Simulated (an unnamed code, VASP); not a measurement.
# W in VASP and in the unnamed code

```
W
1.0
    -1.40518    1.40518    1.98692
     1.40518   -1.40518    1.98692
     1.40518    1.40518   -1.98692
W
1
Direct
  0.00000 0.00000 0.00000
```

Alike in both runs: task single point; functional PBEsol; k mesh 30 × 30 × 30; occupations gaussian, width 0.15 eV; no spin polarisation.

|  | VASP | unnamed code |
| --- | --- | --- |
| version | VASP 6.6.1 | unnamed code |
| potentials or method | VASP PAW PBE potentials, release 64 (W_sv) | scalar-relativistic, plane waves, PAW |
| plane-wave cutoff (eV) | 520 | 420 |
| valence electrons in the cell | 14 | 14 |

|  | VASP | unnamed code | unnamed code less VASP |
| --- | --- | --- | --- |
| gap on the k mesh at the Fermi level (eV) | none | none | - |
| pressure (GPa) | 6.3 | 5.5 | -0.78 |

VASP's potentials were made for PBE, not for PBEsol. A gap of «none» marks a metal or a gap that the smearing closes. With one functional, cell and mesh, what is left measures potentials, basis and numerics.

Neither program's run includes spin-orbit coupling.

Run times:

- unnamed code: 8.7 s of wall time on 1 thread of an Intel Xeon 6975P-C (Granite Rapids), started by `dft run input.yaml --threads 1 --pin off --max-ram 2560MiB --backend cpu --events-out ev --progress --plain --runs-dir out`.

Each run was timed once on a shared host, so it is rough. A time includes anything else that the run computed. The unnamed code was a development build. These times show the scale of the cost.
